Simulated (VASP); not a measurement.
A run of VASP 6.6.1 is set up as follows.

INCAR

```
PREC     = Accurate       # precision mode
ENCUT    = 500            # plane-wave cutoff, eV
EDIFF    = 1E-6           # SCF threshold, eV
ISMEAR   = 0              # smearing method
SIGMA    = 0.05           # smearing width, eV
LREAL    = False          # projectors in reciprocal space
LASPH    = True           # aspherical terms in the spheres
NELM     = 120            # most SCF steps
ALGO     = Normal         # electronic algorithm
ISIF     = 2              # what is computed and relaxed
LWAVE    = False          # write WAVECAR
LCHARG   = False          # write CHGCAR
GGA      = PE             # functional
NBANDS   = 41             # bands
GGA_COMPAT= False
```

File KPOINTS:

```
Automatic mesh
0
Gamma
  12 12 6
```

Contents of POSCAR:

```
CaMn2Bi2
1.0
    3.8812387589      0.0000000000      0.0000000000
   -1.9406193794      3.3612513633      0.0000000000
    0.0000000000      0.0000000000      9.0585665804
Ca Mn Bi
1 2 2
Direct
    0.0000000000      0.0000000000      0.0000000000
    0.6666666667      0.3333333333      0.5557902670
    0.3333333333      0.6666666667      0.4442097330
    0.6666666667      0.3333333333      0.2653182804
    0.3333333333      0.6666666667      0.7346817196
```

Potentials or basis: VASP PAW PBE potentials, release 64 (Ca_sv, Mn_pv, Bi_d).

Launch:

```bash
$ cat potpaw_PBE.64/Ca_sv/POTCAR potpaw_PBE.64/Mn_pv/POTCAR potpaw_PBE.64/Bi_d/POTCAR > POTCAR
$ mpirun -np 1 vasp_std > vasp.out
```

(1) What does it give for the band gap on the k mesh?

(2) Predict the pressure.

## Answers

(1) zero (bands 33 and 34 overlap by 0.41 eV).

(2) -1.2 GPa.

Caveat: spin-orbit coupling is left out, which moves the levels of the heavy elements; the run has no spin polarisation.

Cost: a run of the PBE single point behind this (5 atoms in its input) took 4.1 min of wall time on one MPI rank of Intel Xeon 6975P-C (Granite Rapids). The host was shared with other jobs, which can slow a run.
